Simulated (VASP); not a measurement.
Input of a VASP 6.6.1 run:

File INCAR:

```
SYSTEM = Al9O
PREC     = Accurate       ! precision mode
ENCUT    = 520            ! plane-wave cutoff, eV
EDIFF    = 1E-6           ! SCF threshold, eV
ISMEAR   = 0              ! smearing method
SIGMA    = 0.1            ! smearing width, eV
LREAL    = .FALSE.        ! projectors in reciprocal space
LASPH    = .TRUE.         ! aspherical terms in the spheres
NELM     = 200            ! most SCF steps
ALGO     = Normal         ! electronic algorithm
ISIF     = 2              ! what is computed and relaxed
LWAVE    = .FALSE.        ! write WAVECAR
LCHARG   = .FALSE.        ! write CHGCAR
ISPIN    = 2              ! spin polarisation
MAGMOM   = 0 0 0 0 0 0 0 0 0 2 ! initial moments
LORBIT   = 11             ! projections on sites
LDIPOL   = .TRUE.       
IDIPOL   = 3            
DIPOL    = 0.5 0.5 0.402
GGA      = PE             ! functional
NBANDS   = 32             ! bands
GGA_COMPAT= .FALSE.      
NELMDL   = -8
```

KPOINTS

```
Automatic mesh
0
G
  9 9 1
  0 0 0
```

File POSCAR:

```
Al9O
1.0
    2.8535431553      0.0000000000      0.0000000000
   -1.4267715776      2.4712408633      0.0000000000
    0.0000000000      0.0000000000     35.7605581613
Al O
9 1
Direct
    0.3333333333      0.6666666667      0.1118550774
    0.0000000000      0.0000000000      0.1774403133
    0.6666666667      0.3333333333      0.2430255492
    0.0000000000      0.0000000000      0.3086107852
    0.3333333333      0.6666666667      0.3736276285
    0.0000000000      0.0000000000      0.4386134276
    0.6666666667      0.3333333333      0.5047341701
    0.0000000000      0.0000000000      0.5701287275
    0.3333333333      0.6666666667      0.6364709985
    1.0000000000      0.0000000000      0.6602402025
```

Potentials or basis: VASP PAW PBE potentials, release 64 (Al, O).

Command:

```console
$ cat potpaw_PBE.64/Al/POTCAR potpaw_PBE.64/O/POTCAR > POTCAR
$ mpirun -np 1 vasp_std > vasp.out
```

Q: Estimate the largest force.

A: 1.778 eV/Å.

Q: What does it give for the net moment?

A: 0.00 μB per cell.

Forces on the atoms (eV/Å):
```
Al   0.000  0.000 -0.072
Al   0.000  0.000  0.039
Al   0.000  0.000 -0.045
Al   0.000  0.000  0.031
Al   0.000  0.000  0.002
Al   0.000  0.000  0.127
Al   0.000  0.000 -0.170
Al   0.000  0.000  0.000
Al   0.000  0.000  1.778
O    0.000  0.000 -1.690
```

Cost: the PBE single point behind this (10 atoms in its input) took 14 min of wall time on one MPI rank of virtual AMD Turin. The host was shared with other jobs.
